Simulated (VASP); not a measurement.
Wanted: the native input for a VASP 6.6.1 run.

```
Task                   : single point
Functional             : PBEsol
Potentials or basis    : VASP PAW PBE potentials, release 64 (Zr_sv, Sn_d, O)
Cutoff                 : 520 eV
k mesh                 : 6 × 6 × 6
Occupations            : fermi-dirac, width 0.03 eV
Spin                   : no spin polarisation
Dipole correction      : no
Further INCAR settings : ALGO = Normal; EDIFF = 1e-06; NBANDS = 41
```

The structure of ZrSn2O4 lies in POSCAR:

```
ZrSn2O4
1.0
   -2.6070029780      2.6070029780      5.5591333386
    2.6070029780     -2.6070029780      5.5591333386
    2.6070029780      2.6070029780     -5.5591333386
Zr Sn O
1 2 4
Direct
    0.2500000000      0.7500000000      0.5000000000
    0.7500000000      0.2500000000      0.5000000000
    0.5000000000      0.5000000000      0.0000000000
    0.4076368442      0.8362762670     -0.0596258789
    0.1637237330      0.1040978541      0.5713605772
    0.5327372769      0.5923631558      0.4286394228
    0.8959021459      0.4672627231      1.0596258789
```

These files were run (other wordings do the same):

INCAR

```
SYSTEM = ZrSn2O4
PREC = Accurate
ENCUT = 520
EDIFF = 1E-6
ISMEAR = -1
SIGMA = 0.03
LREAL = .False.
LASPH = .True.
NELM = 100
ALGO = Normal
ISIF = 2
LWAVE = .False.
LCHARG = .False.
GGA = PS
NBANDS = 41
```

KPOINTS

```
regular mesh
0
Gamma
  6 6 6
  0 0 0
```

Potentials or basis: VASP PAW PBE potentials, release 64 (Zr_sv, Sn_d, O).

Launch:

```bash
$ cat potpaw_PBE.64/Zr_sv/POTCAR potpaw_PBE.64/Sn_d/POTCAR potpaw_PBE.64/O/POTCAR > POTCAR
$ mpirun -np 1 vasp_std > vasp.out
```

It gave:

```yaml
Pressure: 0.2 GPa
Largest_force: 0.063 eV/Å
Band_gap_on_the_k_mesh: 1.20 eV (least direct gap 1.37 eV)
```

Caveat: the PAW data sets were made with another functional, which shifts forces and pressure a little; spin-orbit coupling is left out, which moves the levels of the heavy elements.

Wall time 3.7 min on 1 thread of Intel(R) Xeon(R) Platinum 8488C (Sapphire Rapids), on a shared host, peak memory 0.46 GiB.
